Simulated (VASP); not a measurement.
# Hf (Im-3m) in VASP: a series of runs

The runs below take Hf through single point, with PBEsol.

Program: VASP 6.6.1. These are calculated values, not measurements. Logs are shortened: lines on timing, memory, paths and dates and some standing lists are left out, and cuts for length are marked.

### Step 1. The cell of the first run

It takes space group Im-3m (No. 229, cubic). The conventional cell has a = 3.345 Å, b = 3.345 Å, c = 3.345 Å, α = 90.00°, β = 90.00°, γ = 90.00°. Within 3.8 Å of Hf (site symmetry m-3m) lie 14 Hf at 2.90 to 3.34 Å.

This isn't the form of Hf at room conditions, which is hcp.

### Step 2. Single point, PBEsol (18.71 Å³/atom)

INCAR reads:

```
SYSTEM = Hf
PREC = Accurate
ENCUT = 500
EDIFF = 1E-6
ISMEAR = 0
SIGMA = 0.05
LREAL = .FALSE.
LASPH = .TRUE.
NELM = 120
ALGO = Normal
ISIF = 2
LWAVE = .FALSE.
LCHARG = .FALSE.
GGA = PS
NBANDS = 11
GGA_COMPAT = .FALSE.
```

KPOINTS reads:

```
regular mesh
0
G
  18 18 18
  0 0 0
```

POSCAR reads:

```
Hf
1.0
   -1.6724972526      1.6724972526      1.6724972526
    1.6724972526     -1.6724972526      1.6724972526
    1.6724972526      1.6724972526     -1.6724972526
Hf
1
Direct
    0.0000000000      0.0000000000      0.0000000000
```

Potentials or basis: VASP PAW PBE potentials, release 64 (Hf_pv).

Launch:

```
> cat potpaw_PBE.64/Hf_pv/POTCAR > POTCAR
> mpirun -np 1 vasp_std > vasp.out
```

OUTCAR:

```text
SYSTEM = Hf
   PREC = Accurate
   ENCUT = 500
   EDIFF = 1E-6
   ISMEAR = 0
   LREAL = .FALSE.
   LASPH = .TRUE.
   NELM = 120
   ISIF = 2
   GGA = PS

 ion  position               nearest neighbor table
   1  0.000  0.000  0.000-

  LATTYP: Found a body centered cubic cell.
 ALAT       =     3.3449945052

  Lattice vectors:

 A1 = (  -1.6724972526,   1.6724972526,   1.6724972526)
 A2 = (   1.6724972526,  -1.6724972526,   1.6724972526)
 A3 = (   1.6724972526,   1.6724972526,  -1.6724972526)

Analysis of symmetry for initial positions (statically):
=====================================================================
 Subroutine PRICEL returns:
 Original cell was already a primitive cell.

 Routine SETGRP: Setting up the symmetry group for a
 body centered cubic supercell.

 Subroutine GETGRP returns: Found 48 space group operations
 (whereof 48 operations were pure point group operations)
 out of a pool of 48 trial point group operations.

The static configuration has the point symmetry O_h .

Analysis of symmetry for dynamics (positions and initial velocities):
=====================================================================
 Subroutine PRICEL returns:
 Original cell was already a primitive cell.

 Routine SETGRP: Setting up the symmetry group for a
 body centered cubic supercell.

 Subroutine GETGRP returns: Found 48 space group operations
 (whereof 48 operations were pure point group operations)
 out of a pool of 48 trial point group operations.

The dynamic configuration has the point symmetry O_h .

 Subroutine INISYM returns: Found 48 space group operations
 (whereof 48 operations are pure point group operations),
 and found     1 'primitive' translations

----------------------------------------------------------------------------------------

                                     Primitive cell

  volume of cell :      18.7136

  direct lattice vectors                    reciprocal lattice vectors
    -1.672497253  1.672497253  1.672497253     0.000000000  0.298954153  0.298954153
     1.672497253 -1.672497253  1.672497253     0.298954153  0.000000000  0.298954153
     1.672497253  1.672497253 -1.672497253     0.298954153  0.298954153  0.000000000

  length of vectors
     2.896850217  2.896850217  2.896850217     0.422785018  0.422785018  0.422785018

  position of ions in fractional coordinates (direct lattice)
     0.000000000  0.000000000  0.000000000

  ion indices of the primitive-cell ions
   primitive index   ion index
                 1           1

----------------------------------------------------------------------------------------

 KPOINTS: regular mesh

Automatic generation of k-mesh.
 Grid dimensions read from file:
 generate k-points for:   18   18   18

 Generating k-lattice:

  Cartesian coordinates                     Fractional coordinates (reciprocal lattice)
     0.000000000  0.016608564  0.016608564     0.055555556  0.000000000  0.000000000
     0.016608564  0.000000000  0.016608564     0.000000000  0.055555556  0.000000000
     0.016608564  0.016608564  0.000000000     0.000000000  0.000000000  0.055555556

  Length of vectors
     0.023488057  0.023488057  0.023488057

  Shift w.r.t. Gamma in fractional coordinates (k-lattice)
     0.000000000  0.000000000  0.000000000

 Subroutine IBZKPT returns following result:
 ===========================================

 Found    195 irreducible k-points:

 Following reciprocal coordinates:
            Coordinates               Weight
  0.000000  0.000000  0.000000      1.000000
  0.055556  0.000000  0.000000     12.000000
  0.111111  0.000000  0.000000     12.000000
  0.166667  0.000000  0.000000     12.000000
  0.222222  0.000000  0.000000     12.000000
  0.277778  0.000000  0.000000     12.000000
[... 16 lines left out ...]
  0.333333  0.111111  0.000000     48.000000
  0.388889  0.111111  0.000000     48.000000
 [... further k-points ...]
   k-points           NKPTS =    195   k-points in BZ     NKDIM =    195   number of bands    NBANDS=     11
   number of dos      NEDOS =    301   number of ions     NIONS =      1
   total plane-waves  NPLWV =  13824
   dimension x,y,z NGX =    24 NGY =   24 NGZ =   24
   dimension x,y,z NGXF=    48 NGYF=   48 NGZF=   48
   ions per type =               1
   NGX,Y,Z   is equivalent  to a cutoff of  13.77, 13.77, 13.77 a.u.
   NGXF,Y,Z  is equivalent  to a cutoff of  27.55, 27.55, 27.55 a.u.
 SYSTEM =  Hf
   PREC   = accura    normal or accurate (medium, high low for compatibility)
   ISTART =      0    job   : 0-new  1-cont  2-samecut
   ICHARG =      2    charge: 1-file 2-atom 10-const
   ISPIN  =      1    spin polarized calculation?
   LNONCOLLINEAR =      F non collinear calculations
   LSORBIT =      F    spin-orbit coupling
   LASPH  =      T    aspherical Exc in radial PAW
   ENCUT  =  500.0 eV  36.75 Ry    6.06 a.u.   5.28  5.28  5.28*2*pi/ulx,y,z
   NELM   =    120;   NELMIN=  2; NELMDL= -5     # of ELM steps
   EDIFF  = 0.1E-05   stopping-criterion for ELM
   LREAL  =      F    real-space projection
   EDIFFG = 0.1E-04   stopping-criterion for IOM
   NSW    =      0    number of steps for IOM
   IBRION =     -1    ionic relax: 0-MD 1-quasi-New 2-CG
   NFREE  =      0    steps in history (QN), initial steepest desc. (CG)
   ISIF   =      2    stress and relaxation
   ISYM   =      2    0-nonsym 1-usesym 2-fastsym
   POTIM  = 0.5000    time-step for ionic-motion
   TEBEG  =    0.0;   TEEND  =   0.0 temperature during run
   PSTRESS=    0.0 pullay stress
   NELECT =      10.0000    total number of electrons
   NUPDOWN=      -1.0000    fix difference up-down
   EMIN   =  10.00;   EMAX   =-10.00  energy-range for DOS
   EFERMI =   0.00;   METHOD = LEGACY
   ISMEAR =     0;   SIGMA  =   0.05  broadening in eV -4-tet -1-fermi 0-gaus
   EFERMI_NEDOS =   21; number of points for ismear=-14 and -15
   IALGO  =     38    algorithm
   IMIX   =      4    mixing-type and parameters
     AMIX     =   0.40;   BMIX     =  1.00
     AMIX_MAG =   1.60;   BMIX_MAG =  1.00
  volume/ion in A,a.u.               =      18.71       126.29
  Fermi-wavevector in a.u.,A,eV,Ry     =   1.328483  2.510469 24.012484  1.764868
  Thomas-Fermi vector in A             =   2.457717
   LORBIT       =      0    0 simple, 1 ext, 2 COOP (PROOUT), +10 PAW based schemes
   GGA     = PS    functional components
   LHFCALC =     F    Hartree Fock is set to
   AEXX    =    0.0000 exact exchange contribution
   IVDW    =     0    specifies the selected vdW correction
   LEPSILON=     F    determine dielectric tensor
   LRPA    =     F    only Hartree local field effects (RPA)
 non-spin polarized calculation
 Gauss-broadening in eV      SIGMA  =   0.05
  energy-cutoff  :      500.00
  volume of cell :       18.71
 maximum number of plane-waves:       490
 NGX is ok and might be reduce to    24

 number of electron      10.0000000 magnetization

 number of electron       9.9999999 magnetization

 Free energy of the ion-electron system (eV)
  ---------------------------------------------------
  ext. energy  EPLUGINS =         0.00000000
  ---------------------------------------------------
  free energy    TOTEN  =       -10.21652508 eV

  energy without entropy =      -10.21424035  energy(sigma->0) =      -10.21538272

 E-fermi :   5.6492     XC(G=0): -12.2324

 val. band max:        5.6466414756   @ k =  -0.3333  -0.4444   0.0556
 cond. band min:       5.6529784163   @ k =  -0.3889  -0.4444   0.1667
 fundamental gap:      0.0063369407
 Fermi energy:         5.6491796361

 k-point     1 :       0.0000    0.0000    0.0000
  band No.  band energies     occupation
      1     -23.3949      2.00000
      2     -23.3949      2.00000
      3     -23.3949      2.00000
      4      -1.9013      2.00000
      5       7.3055      0.00000
      6       7.3055      0.00000
      7       7.3055      0.00000
      8      10.6487      0.00000
      9      10.6487      0.00000
     10      19.5669      0.00000
     11      19.8837      0.00000

 k-point     2 :       0.0556    0.0000    0.0000
  band No.  band energies     occupation
      1     -23.4444      2.00000
      2     -23.4095      2.00000
      3     -23.3953      2.00000
      4      -1.7573      2.00000
      5       7.2007      0.00000
      6       7.2685      0.00000
      7       7.4472      0.00000
      8      10.4632      0.00000
      9      10.6433      0.00000
     10      19.5667      0.00000
     11      20.0313      0.00000

 k-point     3 :       0.1111    0.0000    0.0000
  band No.  band energies     occupation
      1     -23.5848      2.00000
      2     -23.4510      2.00000
      3     -23.3966      2.00000
      4      -1.3420      2.00000
      5       6.9155      0.00000
      6       7.1162      0.00000
      7       7.8684      0.00000
      8      10.1006      0.00000
      9      10.6389      0.00000
     10      19.5662      0.00000
     11      20.4183      0.00000

 k-point     4 :       0.1667    0.0000    0.0000
  band No.  band energies     occupation
      1     -23.7939      2.00000
      2     -23.5141      2.00000
      3     -23.3985      2.00000
      4      -0.7058      2.00000
      5       6.5176      0.00000
      6       6.7895      0.00000
      7       8.5570      0.00000
      8       9.8923      0.00000
      9      10.6641      0.00000
     10      19.5647      0.00000
     11      20.8311      0.00000

 k-point     5 :       0.2222    0.0000    0.0000
  band No.  band energies     occupation
      1     -24.0413      2.00000
      2     -23.5904      2.00000
      3     -23.4009      2.00000
      4       0.0598      2.00000
      5       6.0800      0.00000
      6       6.3754      0.00000
      7       9.4919      0.00000
      8       9.9568      0.00000
      9      10.7490      0.00000
     10      19.5618      0.00000
     11      20.8103      0.00000
[... 211 lines left out ...]
 k-point    21 :       0.2222    0.1111   -0.0000
  band No.  band energies     occupation
      1     -24.3262      2.00000
      2     -23.6877      2.00000
      3     -23.4622      2.00000
      4       1.1720      2.00000
      5       5.5763      1.96074
      6       5.8463      0.00000
      7       9.7389      0.00000
      8      11.1814      0.00000
      9      11.3868      0.00000
     10      19.5449      0.00000
     11      20.2831      0.00000

 k-point    22 :       0.2778    0.1111    0.0000
  band No.  band energies     occupation
      1     -24.5203      2.00000
      2     -23.7776      2.00000
      3     -23.4674      2.00000
      4       1.7563      2.00000
      5       5.2736      2.00000
      6       5.8610      0.00000
      7      10.0555      0.00000
      8      11.5486      0.00000
      9      12.4743      0.00000
     10      19.1773      0.00000
     11      19.5860      0.00000

 k-point    23 :       0.3333    0.1111    0.0000
  band No.  band energies     occupation
      1     -24.6737      2.00000
      2     -23.8512      2.00000
      3     -23.4711      2.00000
      4       2.0401      2.00000
      5       5.0547      2.00000
      6       6.2581      0.00000
      7      10.3400      0.00000
      8      11.6895      0.00000
      9      13.7883      0.00000
     10      18.4133      0.00000
     11      19.4182      0.00000

 k-point    24 :       0.3889    0.1111    0.0000
  band No.  band energies     occupation
      1     -24.7717      2.00000
      2     -23.8992      2.00000
      3     -23.4735      2.00000
      4       2.1105      2.00000
      5       4.9180      2.00000
      6       6.8054      0.00000
      7      10.4069      0.00000
      8      11.8893      0.00000
      9      14.9172      0.00000
     10      17.8893      0.00000
     11      18.5093      0.00000

 [... further k-points ...]

------------------------ aborting loop because EDIFF is reached ----------------------------------------

  FORCE on cell =-STRESS in cart. coord.  units (eV):
  Direction    XX          YY          ZZ          XY          YZ          ZX
  --------------------------------------------------------------------------------------
  -------------------------------------------------------------------------------------
  Total        1.8860831      1.8860831      1.8860831     -0.0000000     -0.0000000      0.0000000
  in kB      161.4786739    161.4786739    161.4786739     -0.0000000     -0.0000000      0.0000000
  external PRESSURE =     161.4786739 kB  Pullay stress =       0.0000000 kB

 VOLUME and BASIS-vectors are now :
 -----------------------------------------------------------------------------
  energy-cutoff  :      500.00
  volume of cell :       18.71
      direct lattice vectors                 reciprocal lattice vectors
    -1.672497253  1.672497253  1.672497253     0.000000000  0.298954153  0.298954153
     1.672497253 -1.672497253  1.672497253     0.298954153  0.000000000  0.298954153
     1.672497253  1.672497253 -1.672497253     0.298954153  0.298954153  0.000000000

 POSITION                                       TOTAL-FORCE (eV/Angst)
 -----------------------------------------------------------------------------------
      0.00000      0.00000      0.00000        -0.000000      0.000000     -0.000000
 -----------------------------------------------------------------------------------
    total drift:                                0.000000      0.000000     -0.000000

  FREE ENERGIE OF THE ION-ELECTRON SYSTEM (eV)
  ---------------------------------------------------
  free  energy   TOTEN  =       -10.2165250836 eV

  energy  without entropy=      -10.2142403529  energy(sigma->0) =      -10.21538272
```

It took 18 s on 1 thread of Intel Xeon 8481C, shared host; peak memory 0.17 GiB.

Results:

- Free energy: -10.2165 eV
- Pressure: 16.1 GPa
- Band gap on the k mesh: zero (bands 5 and 6 overlap by 2.48 eV)

Caveat: the cell stands under pressure; the PAW data sets were made with another functional, which shifts forces and pressure a little; spin-orbit coupling is left out, which moves the levels of the heavy elements.

### Step 3. Single point, PBEsol (22.12 Å³/atom)

This run uses another cell than the first one, of 22.12 Å³/atom.

INCAR reads:

```
  PREC = Accurate
  ENCUT = 500
  EDIFF = 1E-6
  ISMEAR = 0
  SIGMA = 0.05
  LREAL = False
  LASPH = True
  NELM = 120
  ALGO = Normal
  ISIF = 2
  LWAVE = False
  LCHARG = True
  GGA = PS
  LELF = True
  LVHAR = True
  NBANDS = 11
  GGA_COMPAT = False
```

KPOINTS reads:

```
regular mesh
0
Gamma
  18 18 18
```

POSCAR reads:

```
Hf
1.0
   -1.7682715874      1.7682715874      1.7682715874
    1.7682715874     -1.7682715874      1.7682715874
    1.7682715874      1.7682715874     -1.7682715874
Hf
1
Direct
    0.0000000000      0.0000000000      0.0000000000
```

Potentials or basis: VASP PAW PBE potentials, release 64 (Hf_pv).

Launch:

```
> cat potpaw_PBE.64/Hf_pv/POTCAR > POTCAR
> mpirun -np 1 vasp_std > vasp.out
```

Wall time 19 s (1 thread of Intel Xeon 8481C, shared host); peak memory 0.17 GiB.

It converged, with:

- Free energy: -10.3228 eV
- Pressure: -4.1 GPa
- Band gap on the k mesh: zero (bands 5 and 6 overlap by 2.23 eV)

Levels at points of the mesh, in eV from the Fermi level:
```
           k point  band 1  band 2  band 3  band 4  band 5  band 6  band 7  band 8  band 9  band 10
(0.00, 0.00, 0.00)  -29.74  -29.74  -29.74   -7.08    1.52    1.52    1.52    4.34    4.34    13.37
(0.50, 0.00, 0.00)  -30.60  -30.02  -29.74   -3.42   -0.53    1.13    4.17    5.19    7.71    10.32
(0.50, 0.50, 0.50)  -30.34  -30.34  -30.34   -2.62   -2.62    6.87    6.87    6.87    7.32     7.32
```

Caveat: the cell stands under tension; the PAW data sets were made with another functional, which shifts forces and pressure a little; spin-orbit coupling is left out, which moves the levels of the heavy elements.
